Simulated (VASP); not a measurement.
Write the native input for VASP 6.6.1 that does the following.

| Quantity | Value |
| --- | --- |
| Task | G0W0 quasiparticle levels |
| Functional | r2SCAN |
| Potentials or basis | VASP PAW PBE potentials, release 64 (Mg_GW, O_GW) |
| Cutoff | 500 eV |
| k mesh | 6 × 6 × 4 |
| Occupations | gaussian, width 0.01 eV |
| Spin | no spin polarisation |
| Dipole correction | no |
| GW scheme | G0W0 |
| GW iterations | 1 |
| Cutoff of the response function | 140 |
| Frequency points | 96 |
| Empty bands | 165 |
| Further INCAR settings | ALGO = EVGW0; EDIFF = 1e-08; NBANDS = 173 |

MgO:

```xyz
4
Lattice="3.4841 0.0000 0.0000 -1.7420 3.0173 0.0000 0.0000 0.0000 4.1853" Properties=species:S:1:pos:R:3 pbc="T T T"
Mg    1.7420    1.0058    3.1390
Mg    0.0000    2.0115    1.0463
O     1.7420    1.0058    1.0463
O     0.0000    2.0115    3.1390
```

These files were run (other wordings do the same):

POSCAR

```
MgO
1.0
    3.4840796111      0.0000000000      0.0000000000
   -1.7420398056      3.0173014520      0.0000000000
    0.0000000000      0.0000000000      4.1853171324
Mg O
2 2
Direct
    0.6666666667      0.3333333333      0.7500000000
    0.3333333333      0.6666666667      0.2500000000
    0.6666666667      0.3333333333      0.2500000000
    0.3333333333      0.6666666667      0.7500000000
```

INCAR.step1

```
  ALGO = Normal
  EDIFF = 1E-8
  ENCUT = 500
  ISMEAR = 0
  LASPH = T
  LCHARG = F
  LMIXTAU = T
  LREAL = F
  LWAVE = T
  METAGGA = R2SCAN
  NELM = 100
  PREC = Accurate
  SIGMA = 0.01
```

INCAR.step2

```
  ALGO = Exact
  EDIFF = 1E-8
  ENCUT = 500
  ISMEAR = 0
  ISTART = 1
  LASPH = T
  LCHARG = F
  LMIXTAU = T
  LOPTICS = T
  LREAL = F
  LWAVE = T
  METAGGA = R2SCAN
  NBANDS = 173
  NELM = 1
  PREC = Accurate
  SIGMA = 0.01
```

INCAR.step3

```
  ALGO = EVGW0
  EDIFF = 1E-8
  ENCUT = 500
  ENCUTGW = 140.0
  ISMEAR = 0
  ISTART = 1
  LASPH = T
  LCHARG = F
  LMIXTAU = T
  LREAL = F
  LWAVE = F
  METAGGA = R2SCAN
  NBANDS = 173
  NBANDSGW = 16
  NELMGW = 1
  NOMEGA = 96
  OMEGAMAX = 30
  PREC = Accurate
  PRECFOCK = Fast
  SIGMA = 0.01
```

KPOINTS

```
k-points
0
Gamma
  6 6 4
```

Potentials or basis: VASP PAW PBE potentials, release 64 (Mg_GW, O_GW).

Run with:

```sh
$ cat potpaw_PBE.64/Mg_GW/POTCAR potpaw_PBE.64/O_GW/POTCAR > POTCAR
$ cp INCAR.step1 INCAR
$ mpirun -np 1 vasp_std > vasp.out
$ cp INCAR.step2 INCAR
$ mpirun -np 1 vasp_std > vasp.out
$ cp INCAR.step3 INCAR
$ mpirun -np 1 vasp_std > vasp.out
```

It gave:

```yaml
Quasiparticle_gap: 6.00 eV
Least_direct_quasiparticle_gap: 6.00 eV
Band_gap_of_the_starting_levels_on_the_mesh: 4.08 eV
Least_direct_gap_of_the_starting_levels_on_the_mesh: 4.08 eV
```

Caveat: the k points lie up to 0.38 Å⁻¹ apart; bands, screening cutoff and mesh are small and nothing is extrapolated, so the quasiparticle values aren't converged.

Run time: 23 min on 1 thread of Intel Xeon 8259CL, with other jobs on the host, peak memory 0.84 GiB.
